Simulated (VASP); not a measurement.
# SnH2 (Fm-3m) in VASP: notebook

SnH2 is run at these levels: PBE, PBE-based screened hybrid with 40 % exact exchange; tasks: single point.

All numbers are computed with VASP 6.6.1; they aren't measurements. Logs are shortened: lines on timing, memory, paths and dates and some standing lists are left out, and cuts for length are marked.

### Step 1. The cell of the first run

Symmetry: Fm-3m, No. 225, cubic system. Conventional cell: a = 5.309 Å, b = 5.309 Å, c = 5.309 Å, α = 90.00°, β = 90.00°, γ = 90.00°. Within 3.0 Å of Sn (site symmetry m-3m) lie 8 H at 2.30 Å. Within 3.0 Å of H (site symmetry -43m) lie 4 Sn at 2.30 Å and 6 H at 2.65 Å.

### Step 2. Single point, PBE

Contents of INCAR:

```
SYSTEM = SnH2
PREC     = Accurate       ! precision mode
ENCUT    = 500            ! plane-wave cutoff, eV
EDIFF    = 1E-6           ! SCF threshold, eV
ISMEAR   = 1              ! smearing method
SIGMA    = 0.5            ! smearing width, eV
LREAL    = .FALSE.        ! projectors in reciprocal space
LASPH    = .TRUE.         ! aspherical terms in the spheres
NELM     = 120            ! most SCF steps
ALGO     = Normal         ! electronic algorithm
ISIF     = 2              ! what is computed and relaxed
LWAVE    = .FALSE.        ! write WAVECAR
LCHARG   = .FALSE.        ! write CHGCAR
GGA      = PE             ! functional
NBANDS   = 15             ! bands
GGA_COMPAT= .FALSE.
```

Contents of KPOINTS:

```
Automatic mesh
0
G
  6 6 6
  0 0 0
```

Contents of POSCAR:

```
SnH2
1.0
    0.0000000000      2.6545080103      2.6545080103
    2.6545080103      0.0000000000      2.6545080103
    2.6545080103      2.6545080103      0.0000000000
Sn H
1 2
Direct
    0.0000000000      0.0000000000      0.0000000000
    0.2500000000      0.2500000000      0.2500000000
    0.7500000000      0.7500000000      0.7500000000
```

Potentials or basis: VASP PAW PBE potentials, release 64 (Sn_d, H).

Run with:

```console
> cat potpaw_PBE.64/Sn_d/POTCAR potpaw_PBE.64/H/POTCAR > POTCAR
> mpirun -np 1 vasp_std > vasp.out
```

OUTCAR:

```text
SYSTEM = SnH2
   PREC = Accurate
   ENCUT = 500
   EDIFF = 1E-6
   ISMEAR = 1
   LREAL = .FALSE.
   LASPH = .TRUE.
   NELM = 120
   ISIF = 2
   GGA = PE

 ion  position               nearest neighbor table
   1  0.000  0.000  0.000-   3 2.30   3 2.30   3 2.30   2 2.30   3 2.30   2 2.30   2 2.30   2 2.30

   2  0.250  0.250  0.250-   1 2.30   1 2.30   1 2.30   1 2.30
   3  0.750  0.750  0.750-   1 2.30   1 2.30   1 2.30   1 2.30

  LATTYP: Found a face centered cubic cell.
 ALAT       =     5.3090160206

  Lattice vectors:

 A1 = (   0.0000000000,   2.6545080103,   2.6545080103)
 A2 = (   2.6545080103,   0.0000000000,   2.6545080103)
 A3 = (   2.6545080103,   2.6545080103,   0.0000000000)

Analysis of symmetry for initial positions (statically):
=====================================================================
 Subroutine PRICEL returns:
 Original cell was already a primitive cell.

 Routine SETGRP: Setting up the symmetry group for a
 face centered cubic supercell.

 Subroutine GETGRP returns: Found 48 space group operations
 (whereof 48 operations were pure point group operations)
 out of a pool of 48 trial point group operations.

The static configuration has the point symmetry O_h .

Analysis of symmetry for dynamics (positions and initial velocities):
=====================================================================
 Subroutine PRICEL returns:
 Original cell was already a primitive cell.

 Routine SETGRP: Setting up the symmetry group for a
 face centered cubic supercell.

 Subroutine GETGRP returns: Found 48 space group operations
 (whereof 48 operations were pure point group operations)
 out of a pool of 48 trial point group operations.

The dynamic configuration has the point symmetry O_h .

 Subroutine INISYM returns: Found 48 space group operations
 (whereof 48 operations are pure point group operations),
 and found     1 'primitive' translations

----------------------------------------------------------------------------------------

                                     Primitive cell

  volume of cell :      37.4095

  direct lattice vectors                    reciprocal lattice vectors
     0.000000000  2.654508010  2.654508010    -0.188358821  0.188358821  0.188358821
     2.654508010  0.000000000  2.654508010     0.188358821 -0.188358821  0.188358821
     2.654508010  2.654508010  0.000000000     0.188358821  0.188358821 -0.188358821

  length of vectors
     3.754041230  3.754041230  3.754041230     0.326247049  0.326247049  0.326247049

  position of ions in fractional coordinates (direct lattice)
     0.000000000  0.000000000  0.000000000
     0.250000000  0.250000000  0.250000000
     0.750000000  0.750000000  0.750000000

  ion indices of the primitive-cell ions
   primitive index   ion index
                 1           1
                 2           2
                 3           3

----------------------------------------------------------------------------------------

 KPOINTS: Automatic mesh

Automatic generation of k-mesh.
 Grid dimensions read from file:
 generate k-points for:    6    6    6

 Generating k-lattice:

  Cartesian coordinates                     Fractional coordinates (reciprocal lattice)
    -0.031393137  0.031393137  0.031393137     0.166666667  0.000000000  0.000000000
     0.031393137 -0.031393137  0.031393137     0.000000000  0.166666667  0.000000000
     0.031393137  0.031393137 -0.031393137     0.000000000  0.000000000  0.166666667

  Length of vectors
     0.054374508  0.054374508  0.054374508

  Shift w.r.t. Gamma in fractional coordinates (k-lattice)
     0.000000000  0.000000000  0.000000000

 Subroutine IBZKPT returns following result:
 ===========================================

 Found     16 irreducible k-points:

 Following reciprocal coordinates:
            Coordinates               Weight
  0.000000  0.000000  0.000000      1.000000
  0.166667  0.000000  0.000000      8.000000
  0.333333  0.000000  0.000000      8.000000
  0.500000  0.000000  0.000000      4.000000
  0.166667  0.166667  0.000000      6.000000
  0.333333  0.166667  0.000000     24.000000
[... 8 lines left out ...]
 -0.333333  0.333333  0.166667     24.000000
 -0.333333  0.500000  0.166667     12.000000
   k-points           NKPTS =     16   k-points in BZ     NKDIM =     16   number of bands    NBANDS=     15
   number of dos      NEDOS =    301   number of ions     NIONS =      3
   total plane-waves  NPLWV =  21952
   dimension x,y,z NGX =    28 NGY =   28 NGZ =   28
   dimension x,y,z NGXF=    56 NGYF=   56 NGZF=   56
   ions per type =               1   2
   NGX,Y,Z   is equivalent  to a cutoff of  12.40, 12.40, 12.40 a.u.
   NGXF,Y,Z  is equivalent  to a cutoff of  24.80, 24.80, 24.80 a.u.
 SYSTEM =  SnH2
   PREC   = accura    normal or accurate (medium, high low for compatibility)
   ISTART =      0    job   : 0-new  1-cont  2-samecut
   ICHARG =      2    charge: 1-file 2-atom 10-const
   ISPIN  =      1    spin polarized calculation?
   LNONCOLLINEAR =      F non collinear calculations
   LSORBIT =      F    spin-orbit coupling
   LASPH  =      T    aspherical Exc in radial PAW
   ENCUT  =  500.0 eV  36.75 Ry    6.06 a.u.   6.84  6.84  6.84*2*pi/ulx,y,z
   NELM   =    120;   NELMIN=  2; NELMDL= -5     # of ELM steps
   EDIFF  = 0.1E-05   stopping-criterion for ELM
   LREAL  =      F    real-space projection
   EDIFFG = 0.1E-04   stopping-criterion for IOM
   NSW    =      0    number of steps for IOM
   IBRION =     -1    ionic relax: 0-MD 1-quasi-New 2-CG
   NFREE  =      0    steps in history (QN), initial steepest desc. (CG)
   ISIF   =      2    stress and relaxation
   ISYM   =      2    0-nonsym 1-usesym 2-fastsym
   POTIM  = 0.5000    time-step for ionic-motion
   TEBEG  =    0.0;   TEEND  =   0.0 temperature during run
   PSTRESS=    0.0 pullay stress
   NELECT =      16.0000    total number of electrons
   NUPDOWN=      -1.0000    fix difference up-down
   EMIN   =  10.00;   EMAX   =-10.00  energy-range for DOS
   EFERMI =   0.00;   METHOD = LEGACY
   ISMEAR =     1;   SIGMA  =   0.50  broadening in eV -4-tet -1-fermi 0-gaus
   EFERMI_NEDOS =   21; number of points for ismear=-14 and -15
   IALGO  =     38    algorithm
   IMIX   =      4    mixing-type and parameters
     AMIX     =   0.40;   BMIX     =  1.00
     AMIX_MAG =   1.60;   BMIX_MAG =  1.00
  volume/ion in A,a.u.               =      12.47        84.15
  Fermi-wavevector in a.u.,A,eV,Ry     =   1.233448  2.330878 20.699816  1.521394
  Thomas-Fermi vector in A             =   2.368178
   LORBIT       =      0    0 simple, 1 ext, 2 COOP (PROOUT), +10 PAW based schemes
   GGA     = PE    functional components
   LHFCALC =     F    Hartree Fock is set to
   AEXX    =    0.0000 exact exchange contribution
   IVDW    =     0    specifies the selected vdW correction
   LEPSILON=     F    determine dielectric tensor
   LRPA    =     F    only Hartree local field effects (RPA)
 non-spin polarized calculation
 Methfessel and Paxton  Order N= 1 SIGMA  =   0.50
  energy-cutoff  :      500.00
  volume of cell :       37.41
 maximum number of plane-waves:       960
   NGX = 13   NGY = 13   NGZ = 13

 number of electron      15.9999996 magnetization

 Free energy of the ion-electron system (eV)
  ---------------------------------------------------
  ext. energy  EPLUGINS =         0.00000000
  ---------------------------------------------------
  free energy    TOTEN  =        -9.08312583 eV

  energy without entropy =       -9.09726267  energy(sigma->0) =       -9.08783811

 E-fermi :   6.1457     XC(G=0):  -9.7488

 val. band max:        6.0551198326   @ k =  -0.3333   0.3333   0.1667
 cond. band min:       6.5019612029   @ k =   0.5000   0.5000   0.0000
 fundamental gap:      0.4468413704
 Fermi energy:         6.1457390524

 k-point     1 :       0.0000    0.0000    0.0000
  band No.  band energies     occupation
      1     -15.7258      2.00000
      2     -15.7258      2.00000
      3     -15.7258      2.00000
      4     -15.6979      2.00000
      5     -15.6979      2.00000
      6      -5.5315      2.00000
      7       5.0769      2.01000
      8      10.6564     -0.00000
      9      10.6564     -0.00000
     10      10.6564     -0.00000
     11      11.2632     -0.00000
     12      14.0991     -0.00000
     13      14.0991     -0.00000
     14      14.0991     -0.00000
     15      17.0196      0.00000

 k-point     2 :       0.1667    0.0000    0.0000
  band No.  band energies     occupation
      1     -15.7282      2.00000
      2     -15.7193      2.00000
      3     -15.7193      2.00000
      4     -15.6958      2.00000
      5     -15.6958      2.00000
      6      -5.0952      2.00000
      7       4.3912      2.00001
      8       7.7071     -0.00009
      9      10.0770     -0.00000
     10      10.0770     -0.00000
     11      11.5754     -0.00000
     12      14.8797     -0.00000
     13      14.8797     -0.00000
     14      16.1567      0.00000
     15      16.9954      0.00000

 k-point     3 :       0.3333    0.0000    0.0000
  band No.  band energies     occupation
      1     -15.7338      2.00000
      2     -15.7198      2.00000
      3     -15.7198      2.00000
      4     -15.6781      2.00000
      5     -15.6781      2.00000
      6      -3.8050      2.00000
      7       1.6827      2.00000
      8       6.6894     -0.06395
      9       9.3501     -0.00000
     10       9.3501     -0.00000
     11      10.5318     -0.00000
     12      14.2733     -0.00000
     13      14.2733     -0.00000
     14      17.6578      0.00000
     15      18.7412      0.00000
[... 199 lines left out ...]
 k-point    15 :      -0.3333    0.3333    0.1667
  band No.  band energies     occupation
      1     -15.7254      2.00000
      2     -15.7231      2.00000
      3     -15.6980      2.00000
      4     -15.6895      2.00000
      5     -15.6653      2.00000
      6      -1.1245      2.00000
      7       0.2448      2.00000
      8       2.4265      2.00000
      9       6.0551      1.30124
     10      10.6616     -0.00000
     11      10.9948     -0.00000
     12      15.2277     -0.00000
     13      16.6306      0.00000
     14      19.0372      0.00000
     15      19.8276      0.00000

 k-point    16 :      -0.3333    0.5000    0.1667
  band No.  band energies     occupation
      1     -15.7484      2.00000
      2     -15.7208      2.00000
      3     -15.6887      2.00000
      4     -15.6806      2.00000
      5     -15.6579      2.00000
      6      -0.1066      2.00000
      7       0.0572      2.00000
      8       1.6349      2.00000
      9       5.4232      2.06004
     10       9.2212     -0.00000
     11      12.6101     -0.00000
     12      13.4289     -0.00000
     13      18.0617      0.00000
     14      21.0337      0.00000
     15      22.0077      0.00000

------------------------ aborting loop because EDIFF is reached ----------------------------------------

  FORCE on cell =-STRESS in cart. coord.  units (eV):
  Direction    XX          YY          ZZ          XY          YZ          ZX
  --------------------------------------------------------------------------------------
  -------------------------------------------------------------------------------------
  Total        0.3552351      0.3552351      0.3552351     -0.0000000     -0.0000000      0.0000000
  in kB       15.2140340     15.2140340     15.2140340     -0.0000000     -0.0000000      0.0000000
  external PRESSURE =      15.2140340 kB  Pullay stress =       0.0000000 kB

 VOLUME and BASIS-vectors are now :
 -----------------------------------------------------------------------------
  energy-cutoff  :      500.00
  volume of cell :       37.41
      direct lattice vectors                 reciprocal lattice vectors
     0.000000000  2.654508010  2.654508010    -0.188358821  0.188358821  0.188358821
     2.654508010  0.000000000  2.654508010     0.188358821 -0.188358821  0.188358821
     2.654508010  2.654508010  0.000000000     0.188358821  0.188358821 -0.188358821

 POSITION                                       TOTAL-FORCE (eV/Angst)
 -----------------------------------------------------------------------------------
      0.00000      0.00000      0.00000        -0.000000      0.000000      0.000000
      1.32725      1.32725      1.32725        -0.000000     -0.000000      0.000000
      3.98176      3.98176      3.98176         0.000000      0.000000     -0.000000
 -----------------------------------------------------------------------------------
    total drift:                               -0.000000     -0.000000      0.000000

  FREE ENERGIE OF THE ION-ELECTRON SYSTEM (eV)
  ---------------------------------------------------
  free  energy   TOTEN  =        -9.0831258341 eV

  energy  without entropy=       -9.0972626710  energy(sigma->0) =       -9.08783811
```

It took 11 s on 1 thread of Intel Xeon (Emerald Rapids), shared host; peak memory 0.15 GiB.

Results:

```yaml
Free_energy: -9.0831 eV
Pressure: 1.5 GPa
Band_gap_on_the_k_mesh: zero (bands 8 and 9 overlap by 5.23 eV)
```

Caveat: the structure was generated, so it needn't be the stable form of SnH2; spin-orbit coupling is left out, which moves the levels of the heavy elements.

### Step 3. Single point, PBE-based screened hybrid with 40 % exact exchange

POSCAR is that of step 2.

Contents of INCAR.step1:

```
SYSTEM = SnH2
PREC = Accurate
ENCUT = 400
EDIFF = 1E-5
ISMEAR = -1
SIGMA = 0.02
LREAL = .FALSE.
LASPH = .TRUE.
NELM = 120
ALGO = Normal
ISIF = 2
LWAVE = .TRUE.
NBANDS = 15
GGA = PE
GGA_COMPAT = .FALSE.
```

Contents of INCAR.step2:

```
SYSTEM = SnH2
PREC = Accurate
ENCUT = 400
EDIFF = 1E-6
ISMEAR = -1
SIGMA = 0.02
LREAL = .FALSE.
LASPH = .TRUE.
NELM = 120
ALGO = Normal
ISIF = 2
LWAVE = .FALSE.
LCHARG = .TRUE.
GGA = PE
LHFCALC = .TRUE.
AEXX = 0.4
HFSCREEN = 0.5
PRECFOCK = Normal
LELF = .TRUE.
LVHAR = .TRUE.
NBANDS = 15
ISTART = 1
GGA_COMPAT = .FALSE.
```

Contents of KPOINTS:

```
regular mesh
0
G
  4 4 4
  0 0 0
```

Potentials or basis: VASP PAW PBE potentials, release 64 (Sn_d, H).

Run with:

```console
> cat potpaw_PBE.64/Sn_d/POTCAR potpaw_PBE.64/H/POTCAR > POTCAR
> cp INCAR.step1 INCAR
> mpirun -np 1 vasp_std > vasp.out
> cp INCAR.step2 INCAR
> mpirun -np 1 vasp_std > vasp.out
```

Run time: 5.4 min. Hardware: 1 thread of Intel Xeon 8481C, shared host; peak memory 0.24 GiB.

It converged, with:

* Free energy: -10.4057 eV
* Pressure: -2.0 GPa
* Band gap on the k mesh: zero (bands 8 and 9 overlap by 6.00 eV)

Levels at points of the mesh, in eV from the Fermi level:
| k point | band 5 | band 6 | band 7 | band 8 | band 9 | band 10 | band 11 | band 12 |
| --- | --- | --- | --- | --- | --- | --- | --- | --- |
| (0.00, 0.00, 0.00) | -25.29 | -13.52 | -1.85 | 4.47 | 4.47 | 4.47 | 5.27 | 7.78 |
| (0.50, 0.00, 0.00) | -25.27 | -9.82 | -8.04 | 0.02 | 2.73 | 2.73 | 3.67 | 7.46 |
| (0.50, 0.50, 0.00) | -25.27 | -8.26 | -7.15 | -3.76 | -0.08 | -0.08 | 3.55 | 10.03 |

Caveat: the k points lie up to 0.51 Å⁻¹ apart, too coarse for converged energies and pressures of a metal; the structure was generated, so it needn't be the stable form of SnH2; the PAW data sets were made with another functional, which shifts forces and pressure a little; spin-orbit coupling is left out, which moves the levels of the heavy elements.

The gap in the log of VASP goes by the Fermi energy; the results here count the filled bands.